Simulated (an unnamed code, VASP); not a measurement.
# C: VASP beside the unnamed code

```xyz
2
Lattice="1.2325 0.7116 3.3609 -1.2325 0.7116 3.3609 0.0000 -1.4231 3.3609" Properties=species:S:1:pos:R:3 pbc="T T T"
C     0.0000    0.0600    1.7748
C     0.0000   -0.0600    8.3081
```

Change from the starting cell: mode 4 frozen in at +0.095 Å and mode 6 at +0.060 Å (largest displacements).

Alike in both runs: task single point; functional PBE; dispersion D3(BJ); k mesh 15 × 15 × 15; occupations gaussian, width 0.05 eV; no spin polarisation.

|  | VASP | unnamed code |
| --- | --- | --- |
| version | VASP 6.6.1 | unnamed code |
| potentials or method | VASP PAW PBE potentials, release 64 (C) | scalar-relativistic, plane waves, PAW |
| plane-wave cutoff (eV) | 520 | 520 |
| valence electrons in the cell | 8 | 8 |

VASP gave:

```
gap on the k mesh at the Fermi level (eV)                     : 0.55
least direct gap on the mesh (eV)                             : 0.75
pressure (GPa)                                                : 3.7
traceless stress, the component that is largest in VASP (GPa) : 13.51
rms of the force components (eV/Å)                            : 3.397
```

Question: Estimate the unnamed code's values.

Answer: gap on the k mesh at the Fermi level (eV): 0.55; least direct gap on the mesh (eV): 0.75; pressure (GPa): 3.3; traceless stress, the component that is largest in VASP (GPa): 13.06; rms of the force components (eV/Å): 3.393.

Atom by atom the forces differ by 0.009 eV/Å (rms over components).

Cost of the runs:

|  | VASP | unnamed code |
| --- | --- | --- |
| wall time | not given | 4.7 s |
| run on | 1 core | 1 thread |
| processor | Intel Xeon 6975P-C (Granite Rapids) | AMD EPYC 9R45 (Zen 5) |
| launch command | `mpirun -np 1 vasp_std > vasp.out` | `dft run input.yaml --threads 1 --pin off --max-ram 2048MiB --backend cpu --events-out ev --progress --plain --runs-dir out` |

Each run was timed once on a host shared with other jobs, which can slow it. A time includes anything else that the run computed. The unnamed code was a development build.
